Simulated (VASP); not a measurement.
# GaH4C16 in VASP: a series of runs

Runs on GaH4C16. Level: LDA. Tasks: single point.

Everything below comes from runs of VASP 6.6.1. Logs are shortened: lines on timing, memory, paths and dates and some standing lists are left out, and cuts for length are marked.

### Step 1. The cell of the first run

The cell holds a slab with vacuum, 21 atoms: a = 5.049 Å, b = 5.049 Å, c = 16.676 Å, α = 90.00°, β = 90.00°, γ = 60.00°.

### Step 2. Single point, LDA, collinear spin

File INCAR:

```
PREC = Accurate
ENCUT = 520
EDIFF = 1E-6
ISMEAR = 0
SIGMA = 0.05
LREAL = False
LASPH = True
NELM = 200
ALGO = Normal
ISIF = 2
LWAVE = False
LCHARG = False
ISPIN = 2
MAGMOM = 0 0 0 0 0 0 0 0 0 0 0 0 0 0 0 0 0 0 0 0.28 0
LORBIT = 11
GGA = CA
NBANDS = 60
GGA_COMPAT = False
NELMDL = -8
```

File KPOINTS:

```
regular mesh
0
Gamma
  3 3 1
```

File POSCAR:

```
GaH4C16
1.0
    5.0487420000      0.0000000000      0.0000000000
    2.5243710000      4.3723390000      0.0000000000
    0.0000000000      0.0000000000     16.6764260000
H C Ga
4 16 1
Direct
    0.1666667848      0.1666666285      0.0599648870
    0.6666667848      0.1666666285      0.0599648870
    0.1666666285      0.6666667429      0.0599648870
    0.6666666285      0.6666667429      0.0599648870
    0.1666667848      0.1666666285      0.1259263226
    0.6666667848      0.1666666285      0.1259263226
    0.1666666285      0.6666667429      0.1259263226
    0.6666666285      0.6666667429      0.1259263226
   -0.1666666285      0.3333332571      0.1568253294
    0.3333333715      0.3333332571      0.1568253294
   -0.1666667848      0.8333333715      0.1568253294
    0.3333332152      0.8333333715      0.1568253294
   -0.1665129601      0.3329700648      0.2549842514
    0.3339834731      0.3319518455      0.2485707069
   -0.1679181375      0.8348302819      0.2517081298
    0.3330140530      0.8348483500      0.2517289976
   -0.0000043744     -0.0000574063      0.2747268509
    0.4984109374      0.0031084049      0.2730255272
    0.0003179554      0.5014487669      0.2768058935
    0.4981569636      0.5014599737      0.2768067930
    0.2384635591      0.5227520099      0.3754323618
```

Potentials or basis: VASP PAW LDA potentials, release 64 (H, C, Ga_d).

Launch:

```sh
> cat potpaw_LDA.64/H/POTCAR potpaw_LDA.64/C/POTCAR potpaw_LDA.64/Ga_d/POTCAR > POTCAR
> mpirun -np 1 vasp_std > vasp.out
```

OUTCAR:

```text
PREC = Accurate
   ENCUT = 520
   EDIFF = 1E-6
   ISMEAR = 0
   LREAL = False
   LASPH = True
   NELM = 200
   ISIF = 2
   ISPIN = 2
   LORBIT = 11
   GGA = CA
   NELMDL = -8

 ion  position               nearest neighbor table
   1  0.167  0.167  0.060-   5 1.10
   2  0.667  0.167  0.060-   6 1.10
   3  0.167  0.667  0.060-   7 1.10
   4  0.667  0.667  0.060-   8 1.10
   5  0.167  0.167  0.126-   1 1.10  10 1.55  12 1.55   9 1.55
   6  0.667  0.167  0.126-   2 1.10   9 1.55  11 1.55  10 1.55
   7  0.167  0.667  0.126-   3 1.10  12 1.55  11 1.55  10 1.55
   8  0.667  0.667  0.126-   4 1.10  11 1.55  12 1.55   9 1.55
   9  0.833  0.333  0.157-   6 1.55   5 1.55   8 1.55  13 1.64
  10  0.333  0.333  0.157-  14 1.53   5 1.55   6 1.55   7 1.55
  11  0.833  0.833  0.157-   8 1.55   6 1.55   7 1.55  15 1.58
  12  0.333  0.833  0.157-   7 1.55   5 1.55   8 1.55  16 1.58
  13  0.833  0.333  0.255-  17 1.49  19 1.51  20 1.51   9 1.64
  14  0.334  0.332  0.249-  18 1.49  10 1.53  19 1.53  20 1.53  21 2.27
  15  0.832  0.835  0.252-  18 1.50  17 1.51  19 1.52  11 1.58
  16  0.333  0.835  0.252-  18 1.50  17 1.51  20 1.52  12 1.58
  17  1.000  1.000  0.275-  13 1.49  16 1.51  15 1.51
  18  0.498  0.003  0.273-  14 1.49  16 1.50  15 1.50
  19  0.000  0.501  0.277-  13 1.51  15 1.52  14 1.53  21 2.07
  20  0.498  0.501  0.277-  13 1.51  16 1.52  14 1.53  21 2.07
  21  0.238  0.523  0.375-  19 2.07  20 2.07  14 2.27

  LATTYP: Found a hexagonal cell.
 ALAT       =     5.0487421480
 C/A-ratio  =     3.3030853055

  Lattice vectors:

 A1 = (  -2.5243710000,  -4.3723390000,   0.0000000000)
 A2 = (   5.0487420000,   0.0000000000,   0.0000000000)
 A3 = (   0.0000000000,   0.0000000000,  16.6764260000)

Analysis of symmetry for initial positions (statically):
=====================================================================
 Subroutine PRICEL returns:
 Original cell was already a primitive cell.

 Routine SETGRP: Setting up the symmetry group for a
 hexagonal supercell.

 Subroutine GETGRP returns: Found  1 space group operations
 (whereof  1 operations were pure point group operations)
 out of a pool of 24 trial point group operations.

The static configuration has the point symmetry C_1 .

Analysis of symmetry for dynamics (positions and initial velocities):
=====================================================================
 Subroutine PRICEL returns:
 Original cell was already a primitive cell.

 Routine SETGRP: Setting up the symmetry group for a
 hexagonal supercell.

 Subroutine GETGRP returns: Found  1 space group operations
 (whereof  1 operations were pure point group operations)
 out of a pool of 24 trial point group operations.

The dynamic configuration has the point symmetry C_1 .

Analysis of structural, dynamic, and magnetic symmetry:
=====================================================================
 Subroutine PRICEL returns:
 Original cell was already a primitive cell.

 Routine SETGRP: Setting up the symmetry group for a
 hexagonal supercell.

 Subroutine GETGRP returns: Found  1 space group operations
 (whereof  1 operations were pure point group operations)
 out of a pool of 24 trial point group operations.

The overall configuration has the point symmetry C_1 .

 Subroutine INISYM returns: Found  1 space group operations
 (whereof  1 operations are pure point group operations),
 and found     1 'primitive' translations

----------------------------------------------------------------------------------------

                                     Primitive cell

  volume of cell :     368.1290

  direct lattice vectors                    reciprocal lattice vectors
     5.048742000  0.000000000  0.000000000     0.198069143 -0.114355268  0.000000000
     2.524371000  4.372339000  0.000000000     0.000000000  0.228710537  0.000000000
     0.000000000  0.000000000 16.676426000     0.000000000  0.000000000  0.059964887

  length of vectors
     5.048742000  5.048742148 16.676426000     0.228710544  0.228710537  0.059964887

  position of ions in fractional coordinates (direct lattice)
     0.166666785  0.166666629  0.059964887
     0.666666785  0.166666629  0.059964887
     0.166666629  0.666666743  0.059964887
     0.666666629  0.666666743  0.059964887
     0.166666785  0.166666629  0.125926323
     0.666666785  0.166666629  0.125926323
[... 13 lines left out ...]
     0.498156964  0.501459974  0.276806793
[... 60 lines left out ...]
   number of dos      NEDOS =    301   number of ions     NIONS =     21
   total plane-waves  NPLWV = 201600
   dimension x,y,z NGX =    40 NGY =   40 NGZ =  126
   dimension x,y,z NGXF=    80 NGYF=   80 NGZF=  252
   ions per type =               4  16   1
   NGX,Y,Z   is equivalent  to a cutoff of  13.17, 13.17, 12.56 a.u.
   NGXF,Y,Z  is equivalent  to a cutoff of  26.34, 26.34, 25.12 a.u.
 SYSTEM =  unknown system
   PREC   = accura    normal or accurate (medium, high low for compatibility)
   ISTART =      0    job   : 0-new  1-cont  2-samecut
   ICHARG =      2    charge: 1-file 2-atom 10-const
   ISPIN  =      2    spin polarized calculation?
   LNONCOLLINEAR =      F non collinear calculations
   LSORBIT =      F    spin-orbit coupling
   LASPH  =      T    aspherical Exc in radial PAW
   ENCUT  =  520.0 eV  38.22 Ry    6.18 a.u.   9.39  9.39 31.01*2*pi/ulx,y,z
   NELM   =    200;   NELMIN=  2; NELMDL= -8     # of ELM steps
   EDIFF  = 0.1E-05   stopping-criterion for ELM
   LREAL  =      F    real-space projection
[... 7 lines left out ...]
   TEBEG  =    0.0;   TEEND  =   0.0 temperature during run
   PSTRESS=    0.0 pullay stress
   NELECT =      81.0000    total number of electrons
   NUPDOWN=      -1.0000    fix difference up-down
   EMIN   =  10.00;   EMAX   =-10.00  energy-range for DOS
   EFERMI =   0.00;   METHOD = LEGACY
   ISMEAR =     0;   SIGMA  =   0.05  broadening in eV -4-tet -1-fermi 0-gaus
   EFERMI_NEDOS =   21; number of points for ismear=-14 and -15
   IALGO  =     38    algorithm
   IMIX   =      4    mixing-type and parameters
     AMIX     =   0.40;   BMIX     =  1.00
     AMIX_MAG =   1.60;   BMIX_MAG =  1.00
  volume/ion in A,a.u.               =      17.53       118.30
  Fermi-wavevector in a.u.,A,eV,Ry     =   0.988333  1.867678 13.290192  0.976802
  Thomas-Fermi vector in A             =   2.119852
   LORBIT       =     11    0 simple, 1 ext, 2 COOP (PROOUT), +10 PAW based schemes
   GGA     = CA    functional components
   LHFCALC =     F    Hartree Fock is set to
   AEXX    =    0.0000 exact exchange contribution
   IVDW    =     0    specifies the selected vdW correction
   LEPSILON=     F    determine dielectric tensor
   LRPA    =     F    only Hartree local field effects (RPA)
 spin polarized calculation
 Gauss-broadening in eV      SIGMA  =   0.05
  energy-cutoff  :      520.00
  volume of cell :      368.13
 maximum number of plane-waves:      9916
 NGX is ok and might be reduce to    40

 number of electron      81.0000001 magnetization       1.0000334

 Free energy of the ion-electron system (eV)
  ---------------------------------------------------
  ext. energy  EPLUGINS =         0.00000000
  ---------------------------------------------------
  free energy    TOTEN  =      -172.90268423 eV

  energy without entropy =     -172.89746034  energy(sigma->0) =     -172.90007229

 E-fermi :   0.2114     XC(G=0):  -5.4442

 val. band max:        0.1374645494   @ k =   0.0000   0.0000   0.0000
 cond. band min:       0.2347006770   @ k =   0.3333   0.0000   0.0000
 fundamental gap:      0.0972361276
 Fermi energy:         0.2114032982

 spin component 1

 k-point     1 :       0.0000    0.0000    0.0000
  band No.  band energies     occupation
      1     -20.4634      1.00000
      2     -17.6294      1.00000
      3     -15.4673      1.00000
      4     -15.2005      1.00000
      5     -15.0385      1.00000
      6     -14.5578      1.00000
[... 264 lines left out ...]
     51       6.7545      0.00000
     52       6.8627      0.00000
 Fermi energy:         0.2114032982

 spin component 2

 k-point     1 :       0.0000    0.0000    0.0000
  band No.  band energies     occupation
      1     -20.4009      1.00000
      2     -17.5690      1.00000
      3     -15.4096      1.00000
      4     -15.1466      1.00000
      5     -14.9723      1.00000
      6     -14.5280      1.00000
[... 264 lines left out ...]
     51       6.7750      0.00000
     52       6.9041      0.00000
 [bands above 52 left out]

------------------------ aborting loop because EDIFF is reached ----------------------------------------

  FORCE on cell =-STRESS in cart. coord.  units (eV):
  Direction    XX          YY          ZZ          XY          YZ          ZX
  --------------------------------------------------------------------------------------
  -------------------------------------------------------------------------------------
  Total       -8.1663086     -7.9208956     -1.6592511      0.0022515     -0.0068708      0.0141222
  in kB      -35.5415517    -34.4734610     -7.2214217      0.0097988     -0.0299031      0.0614629
  external PRESSURE =     -25.7454781 kB  Pullay stress =       0.0000000 kB

 VOLUME and BASIS-vectors are now :
 -----------------------------------------------------------------------------
  energy-cutoff  :      520.00
  volume of cell :      368.13
      direct lattice vectors                 reciprocal lattice vectors
     5.048742000  0.000000000  0.000000000     0.198069143 -0.114355268  0.000000000
     2.524371000  4.372339000  0.000000000     0.000000000  0.228710537  0.000000000
     0.000000000  0.000000000 16.676426000     0.000000000  0.000000000  0.059964887

 POSITION                                       TOTAL-FORCE (eV/Angst)
 -----------------------------------------------------------------------------------
      1.26219      0.72872      1.00000         0.011572      0.010255     -0.275233
      3.78656      0.72872      1.00000        -0.011781      0.010326     -0.275228
      2.52437      2.91489      1.00000         0.000009     -0.003590     -0.274974
      5.04874      2.91489      1.00000        -0.000186     -0.011575     -0.318000
      1.26219      0.72872      2.10000        -0.114043     -0.015266      1.835411
      3.78656      0.72872      2.10000         0.113858     -0.015021      1.835236
[... 13 lines left out ...]
      3.78094      2.19255      4.61615         0.013691     -0.003835      0.019612
      2.52356      2.28565      6.26087         0.003329     -0.007493      0.054284
 -----------------------------------------------------------------------------------
    total drift:                               -0.000071     -0.000578     -0.000062

  FREE ENERGIE OF THE ION-ELECTRON SYSTEM (eV)
  ---------------------------------------------------
  free  energy   TOTEN  =      -172.9026842343 eV

  energy  without entropy=     -172.8974603412  energy(sigma->0) =     -172.90007229

 total charge

# of ion       s       p       d       tot
------------------------------------------
    1        0.631   0.044   0.000   0.676
    2        0.631   0.044   0.000   0.676
    3        0.631   0.044   0.000   0.676
    4        0.632   0.044   0.000   0.676
    5        0.828   1.761   0.000   2.589
    6        0.828   1.761   0.000   2.589
[... 13 lines left out ...]
   20        0.830   1.711   0.000   2.541
   21        1.051   0.540  10.005  11.596
--------------------------------------------------
tot         16.793  28.414  10.005  55.213

 magnetization (x)

# of ion       s       p       d       tot
------------------------------------------
    1        0.002  -0.000   0.000   0.002
    2        0.002  -0.000   0.000   0.002
    3        0.001   0.000   0.000   0.002
    4        0.002   0.000   0.000   0.002
    5       -0.001  -0.001   0.000  -0.002
    6       -0.001  -0.001   0.000  -0.002
[... 13 lines left out ...]
   20        0.001   0.003   0.000   0.005
   21       -0.007   0.001   0.004  -0.002
--------------------------------------------------
tot          0.051   0.487   0.004   0.542
```

It took 11 min on 1 thread of Oxide Virtual Turin-like, shared host; peak memory 0.45 GiB.

What came out:

- Free energy: -172.9027 eV
- Largest force: 2.121 eV/Å
- Band gap on the k mesh: zero (filled and empty bands overlap)
- Net moment: 1.00 μB per cell
- Site moments: H +0.00; C -0.00, +0.01, +0.04, +0.03, +0.00, +0.21 (each value once); Ga -0.00 μB
- Valence electrons inside the program's atomic spheres: H 0.68; C 2.59, 2.51, 2.55, 2.53, 2.60, 2.58, 2.52, 2.54 (each value once); Ga 11.60

Forces on the atoms (eV/Å):
```
H    0.012  0.010 -0.275
H   -0.012  0.010 -0.275
H    0.000 -0.004 -0.275
H    0.000 -0.012 -0.318
C   -0.114 -0.015  1.835
C    0.114 -0.015  1.835
C    0.000  0.057  1.778
C    0.000 -0.048  1.892
C   -0.001 -0.054 -1.083
C   -0.001  0.084 -2.120
C   -0.009 -0.007 -1.612
C    0.007 -0.007 -1.610
C   -0.002 -0.004  0.032
C    0.003 -0.010  0.006
C   -0.001  0.006  0.010
C    0.002  0.003  0.003
C   -0.001  0.008  0.035
C    0.002  0.011  0.051
C   -0.015 -0.002  0.017
C    0.014 -0.004  0.020
Ga   0.003 -0.007  0.054
```

Caveat: the k points lie up to 0.48 Å⁻¹ apart; there is no dipole correction, which matters where the two faces differ.

(Part 1 of 2 ends here.)

The gap in the log of VASP goes by the Fermi energy; the results here count the filled bands.